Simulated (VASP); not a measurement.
BeRh3, 4 atoms in the cell. It takes space group Pm-3m (No. 221, cubic). Conventional cell: a = 3.690 Å, b = 3.690 Å, c = 3.690 Å, α = 90.00°, β = 90.00°, γ = 90.00°. Rh (site symmetry 4/mmm) has 8 Rh at 2.61 Å and 4 Be at 2.61 Å within 3.4 Å. Within 3.4 Å of Be (site symmetry m-3m) lie 12 Rh at 2.61 Å. 

| Item | Value |
| --- | --- |
| Program | VASP 6.6.1 |
| Task | single point |
| Functional | PBE |
| Potentials or basis | VASP PAW PBE potentials, release 64 (Rh_pv, Be) |
| Cutoff | 600 eV |
| k mesh | 5 × 5 × 5 |
| Occupations | fermi-dirac, width 0.1077 eV |
| Spin | non-collinear spin, zero start, spin-orbit coupling |
| Starting moments | [[0.0, 0.0, 0.0], [0.0, 0.0, 0.0], [0.0, 0.0, 0.0], [0.0, 0.0, 0.0]] μB |
| Dipole correction | no |
| Further INCAR settings | ALGO = Normal; EDIFF = 1e-06; NBANDS = 61 |

Potentials or basis: VASP PAW PBE potentials, release 64 (Rh_pv, Be).

Run with:

```bash
$ cat potpaw_PBE.64/Rh_pv/POTCAR potpaw_PBE.64/Be/POTCAR > POTCAR
$ mpirun -np 1 vasp_ncl > vasp.out
```

Hardware: 1 thread of Intel Xeon 8481C, with other jobs on the host.

Problem. Estimate the wall time of this run.

Solution. Run time: 45 s on 1 thread of Intel Xeon 8481C, with other jobs on the host, peak memory 0.31 GiB. Counts: scf iterations 13, k points 10.
